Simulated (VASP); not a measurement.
Here is a VASP 6.6.1 calculation.

File POSCAR:

```
Na
1.0
   -2.1125000000      2.1125000000      2.1125000000
    2.1125000000     -2.1125000000      2.1125000000
    2.1125000000      2.1125000000     -2.1125000000
Na
1
Direct
    0.0000000000      0.0000000000      0.0000000000
```

INCAR.step1

```
SYSTEM = Na
PREC = Accurate ; ENCUT = 440
EDIFF = 1E-5 ; ISMEAR = -1
SIGMA = 0.1 ; LREAL = .False.
LASPH = .True. ; NELM = 120
ALGO = Normal ; ISIF = 2
LWAVE = .True. ; LCHARG = .False.
GGA = PE ; NBANDS = 10
GGA_COMPAT = .False.
```

INCAR.step2

```
SYSTEM = Na
PREC = Accurate ; ENCUT = 440
EDIFF = 1E-6 ; ISMEAR = -1
SIGMA = 0.1 ; LREAL = .False.
LASPH = .True. ; NELM = 120
ALGO = Normal ; ISIF = 2
LWAVE = .False. ; LCHARG = .False.
METAGGA = R2SCAN ; LHFCALC = .True.
AEXX = 0.25 ; LMIXTAU = .True.
PRECFOCK = Normal ; ISTART = 1
NBANDS = 10 ; GGA_COMPAT = .False.
```

The input KPOINTS:

```
regular mesh
0
Gamma
  6 6 6
  0 0 0
```

Potentials or basis: VASP PAW PBE potentials, release 64 (Na_pv).

Run with:

```bash
$ cat potpaw_PBE.64/Na_pv/POTCAR > POTCAR
$ cp INCAR.step1 INCAR
$ mpirun -np 1 vasp_std > vasp.out
$ cp INCAR.step2 INCAR
$ mpirun -np 1 vasp_std > vasp.out
```

Estimate the pressure.

0.1 GPa.

Estimate the band gap on the k mesh.

zero (an odd number of electrons rules out a gap without spin polarisation).

Caveat: the PAW data sets were made with another functional, which shifts forces and pressure a little.

Run time: the r2SCAN0 single point behind this took 10 min of wall time on one MPI rank of Intel Xeon (Emerald Rapids). The host was shared, so the time is rough.
